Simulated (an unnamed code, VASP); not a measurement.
# BH: VASP beside the unnamed code

File POSCAR:

```
BH
1.0
    3.2022290000      0.0000000000      0.0000000000
   -1.6011140000      2.7732140000      0.0000000000
    0.0000000000      0.0000000000      4.5148920000
B H
2 2
Direct
    0.3333000000      0.6667000000      0.0750000000
    0.6667000000      0.3333000000      0.9250000000
    0.3333000000      0.6667000000      0.3379630000
    0.6667000000      0.3333000000      0.6620370000
```

INCAR.step1

```
SYSTEM = BH
PREC = Accurate
ENCUT = 550
ISMEAR = -1
SIGMA = 0.1
LREAL = .FALSE.
LASPH = .TRUE.
NELM = 120
NBANDS = 12
GGA = PE
ALGO = Normal
EDIFF = 1E-5
LWAVE = .TRUE.
LCHARG = .FALSE.
GGA_COMPAT = .FALSE.
```

The input INCAR.step2:

```
SYSTEM = BH
PREC = Accurate
ENCUT = 550
EDIFF = 1E-6
ISMEAR = -1
SIGMA = 0.1
LREAL = .FALSE.
LASPH = .TRUE.
NELM = 120
ALGO = Normal
ISIF = 2
LWAVE = .FALSE.
LCHARG = .FALSE.
METAGGA = R2SCAN
LMIXTAU = .TRUE.
NBANDS = 12
ISTART = 1
GGA_COMPAT = .FALSE.
```

Contents of KPOINTS:

```
regular mesh
0
G
  6 6 4
  0 0 0
```

Input for the unnamed code:

```yaml
crystal:
  lattice:
    - [3.202229, 0.0, 0.0]
    - [-1.601114, 2.773214, 0.0]
    - [0.0, 0.0, 4.514892]
  atoms:
    - { symbol: B, position: [0.3333, 0.6667, 0.075] }
    - { symbol: B, position: [0.6667, 0.3333, 0.925] }
    - { symbol: H, position: [0.3333, 0.6667, 0.337963] }
    - { symbol: H, position: [0.6667, 0.3333, 0.662037] }
  symmetry: { tolerance: 0.0003 }
kpoints:
  mp_grid: { grid: [6, 6, 4], shift: [0, 0, 0] }
magnetization:
  spin_polarized: false
scf:
  occupations: { method: fermi_dirac }
hamiltonian:
  pseudopotentials: { kind: paw }
  xc: r2scan
basis:
  ecutwfc: 500
output:
  forces: true
  stress: true
  eigenvalues: true
```

Alike in both runs: task single point; functional r2SCAN; k mesh 6 × 6 × 4; no spin polarisation.

|  | VASP | unnamed code |
| --- | --- | --- |
| version | VASP 6.6.1 | unnamed code |
| potentials or method | VASP PAW PBE potentials, release 64 (B, H) | PAW plane waves |
| plane-wave cutoff (eV) | 550 | 500 |
| occupations | fermi-dirac, width 0.1 eV | fermi-dirac |
| valence electrons in the cell | 8 | 8 |

|  | VASP | unnamed code | unnamed code less VASP |
| --- | --- | --- | --- |
| gap on the k mesh at the Fermi level (eV) | none | none | - |
| pressure (GPa) | -10.6 | -10.6 | +0.04 |
| traceless stress, the component that is largest in VASP (GPa) | 19.39 | 19.39 | 0.000 |
| rms of the force components (eV/Å) | 0.489 | 0.476 | -0.0137 |

VASP's potentials were made for PBE, not for r2SCAN. Atom by atom the forces differ by 0.015 eV/Å (rms over components). A gap of «none» marks a metal or a gap that the smearing closes. The unnamed code's warnings: structure snapped to symmetry.

The k mesh is coarse, so the values compare programs but aren't converged.

How long it took:

|  | VASP | unnamed code |
| --- | --- | --- |
| wall time | not given | 1.1 s |
| run on | 1 core | 1 thread |
| processor | Intel Xeon (Emerald Rapids) | Intel Xeon 6975P-C (Granite Rapids) |
| launch command | `mpirun -np 1 vasp_std > vasp.out` | `dft run input.yaml --threads 1 --pin off --max-ram 2560MiB --backend cpu --events-out ev --progress --plain --runs-dir out` |

Each time is that of a single run on a shared host, so it is rough. A time includes anything else that the run computed. The unnamed code was a development build. These times show the scale of the cost.
